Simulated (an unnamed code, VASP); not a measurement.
## HfZrTe2Se2 in VASP and in the unnamed code

File INCAR:

```
PREC     = Accurate       # precision mode
ENCUT    = 400            # plane-wave cutoff, eV
EDIFF    = 1E-6           # SCF threshold, eV
ISMEAR   = 0              # smearing method
SIGMA    = 0.05           # smearing width, eV
LREAL    = False          # projectors in reciprocal space
LASPH    = True           # aspherical terms in the spheres
NELM     = 120            # most SCF steps
ALGO     = Normal         # electronic algorithm
ISIF     = 2              # what is computed and relaxed
LWAVE    = False          # write WAVECAR
LCHARG   = False          # write CHGCAR
LDIPOL   = True         
IDIPOL   = 3            
DIPOL    = 0.5 0.5 0.399
GGA      = PE             # functional
IVDW     = 12             # dispersion correction
NBANDS   = 32             # bands
GGA_COMPAT= False        
NELMDL   = -8
```

KPOINTS

```
Automatic mesh
0
Gamma
  9 9 1
```

Contents of POSCAR:

```
HfZrTe2Se2
1.0
    3.8100756912      0.0000000000      0.0000000000
   -1.9050378456      3.2996223389      0.0000000000
    0.0000000000      0.0000000000     24.3967317240
Zr Se Hf Te
1 2 1 2
Direct
    0.0000000000      0.0000000000      0.2497794802
    0.3333333333      0.6666666667      0.3151080246
    0.6666666667      0.3333333333      0.1844509359
    0.1666666667      0.6666666667      0.5477032327
    0.5000000000      1.3333333333      0.6237200907
    0.5000000000      1.3333333333      0.4716863746
```

Input for the unnamed code:

```yaml
crystal:
  lattice:
    - [3.8100756912, 0.0, 0.0]
    - [-1.9050378456, 3.2996223389, 0.0]
    - [0.0, 0.0, 24.396731724]
  atoms:
    - { symbol: Zr, position: [0.0, 0.0, 0.2497794802] }
    - { symbol: Se, position: [0.3333333333, 0.6666666667, 0.3151080246] }
    - { symbol: Se, position: [0.6666666667, 0.3333333333, 0.1844509359] }
    - { symbol: Hf, position: [0.1666666667, 0.6666666667, 0.5477032327] }
    - { symbol: Te, position: [0.5, 1.3333333333, 0.6237200907] }
    - { symbol: Te, position: [0.5, 1.3333333333, 0.4716863746] }
basis:
  ecutwfc: 420
kpoints:
  mp_grid: { grid: [9, 9, 1] }
hamiltonian:
  xc: pbe
  pseudopotentials: { kind: paw, paw: { folder: soft_1 } }
  dispersion: d3bj
scf:
  occupations: { method: gaussian, width: 0.05 }
output:
  forces: true
  eigenvalues: true
efield:
  axis: 3
  dipole_correction: true
  ramp_width: 0.04
```

Alike in both runs: task single point; functional PBE; dispersion D3(BJ); k mesh 9 × 9 × 1; occupations gaussian, width 0.05 eV; no spin polarisation.

|  | VASP | unnamed code |
| --- | --- | --- |
| version | VASP 6.6.1 | unnamed code |
| potentials or method | VASP PAW PBE potentials, release 64 (Zr_sv, Se, Hf_pv, Te), cutoff 400 eV | scalar-relativistic, plane waves, PAW |
| valence electrons in the cell | 46 | 102 |

VASP gave:

* gap on the k mesh at the Fermi level (eV): 0.11
* least direct gap on the mesh (eV): 0.53
* rms of the force components (eV/Å): 0.096

Which values does the unnamed code return?

gap on the k mesh at the Fermi level (eV): 0.11; least direct gap on the mesh (eV): 0.52; rms of the force components (eV/Å): 0.104.

Atom by atom the forces differ by 0.008 eV/Å (rms over components). VASP's potentials hold 46 valence electrons a cell and the unnamed code's 102, so a difference there can come from the potentials and not from the codes.

Spin-orbit coupling is off throughout.

Cost of the runs:

- unnamed code: 57 s of wall time on 2 threads of an Arm Neoverse V1, started by `dft run input.yaml --threads 2 --pin off --max-ram 6144MiB --backend cpu --events-out ev --progress --plain --runs-dir out`.

Each time is that of a single run on a shared host, so it is rough. A run may also have computed things that aren't shown. The unnamed code was a development build.
